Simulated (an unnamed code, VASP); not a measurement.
# Two plane-wave programs on CaSe

Contents of INCAR:

```
SYSTEM = CaSe
ALGO = Normal
EDIFF = 1E-7
EDIFFG = -0.01
ENCUT = 600
GGA = PE
IBRION = 2
ISIF = 3
ISMEAR = 0
LASPH = .True.
LCHARG = .False.
LREAL = .False.
LWAVE = .False.
NELM = 100
NSW = 100
PREC = Accurate
SIGMA = 0.02
```

File KPOINTS:

```
k-points
0
Gamma
  4 4 6
  0 0 0
```

The input POSCAR:

```
CaSe
1.0
    7.4167563155      0.0000000000      0.0000000000
    0.0000000000      7.4167563155      0.0000000000
    0.0000000000      0.0000000000      5.2772654045
Ca Se
1 1
Direct
    0.5000000000      0.5000000000      0.5000000000
    0.5000000000      0.5000000000      0.0000000000
```

Input for the unnamed code:

```yaml
crystal:
  lattice:
    - [7.4167563155, 0.0, 0.0]
    - [0.0, 7.4167563155, 0.0]
    - [0.0, 0.0, 5.2772654045]
  atoms:
    - { symbol: Ca, position: [0.5, 0.5, 0.5] }
    - { symbol: Se, position: [0.5, 0.5, 0.0] }
basis:
  ecutwfc: 420
kpoints:
  mp_grid: { grid: [4, 4, 6] }
hamiltonian:
  xc: pbe
scf:
  occupations: { method: gaussian, width: 0.02 }
output:
  forces: true
  stress: true
  eigenvalues: true
  write_density: true
  write_potential: true
  elf: true
  volumetric_format: npy
relax:
  adjacent_minimum: "off"
  f_tol: 0.01
  max_steps: 80
  cell: { stress_tol: 0.05 }
```

Alike in both runs: task relaxation of cell and atoms; functional PBE; k mesh 4 × 4 × 6; occupations gaussian, width 0.02 eV; no spin polarisation.

|  | VASP | unnamed code |
| --- | --- | --- |
| version | VASP 6.6.1 | unnamed code |
| potentials or method | VASP PAW PBE potentials, release 64 (Ca_sv, Se) | scalar-relativistic, plane waves, PAW |
| plane-wave cutoff (eV) | 600 | 420 |
| valence electrons in the cell | 16 | 26 |

|  | VASP | unnamed code | unnamed code less VASP |
| --- | --- | --- | --- |
| gap on the k mesh at the Fermi level, each at its own relaxed structure (eV) | 2.28 | 2.10 | -0.183 |
| relaxed volume (Å³/atom) | 195.97 | 145.15 | -50.819 |
| relaxed length of the cell vector where the two differ most in proportion (Å) | 8.611 | 7.417 | -1.1940 |

One of these differences is far larger than is usual between the two programs; its cause wasn't traced. VASP's potentials hold 16 valence electrons a cell and the unnamed code's 26, so a difference there can come from the potentials and not from the codes. The unnamed code's warnings: xc potential rough in thin density.

Noted on VASP's run: the volume moved by over 15 %.

How long it took:

|  | unnamed code | VASP |
| --- | --- | --- |
| wall time | 16 s | not given |
| run on | 1 thread | 1 core |
| processor | Arm Neoverse V1 | virtual AMD Turin |
| launch command | `dft run input.yaml --threads 1 --pin off --max-ram 2048MiB --backend cpu --events-out ev --progress --plain --runs-dir out` | `mpirun -np 1 vasp_std > vasp.out` |

Each time is that of a single run on a shared host, so it is rough. The unnamed code's time covers its whole relaxation, of 2 steps. The unnamed code was a development build. These times show the scale of the cost.
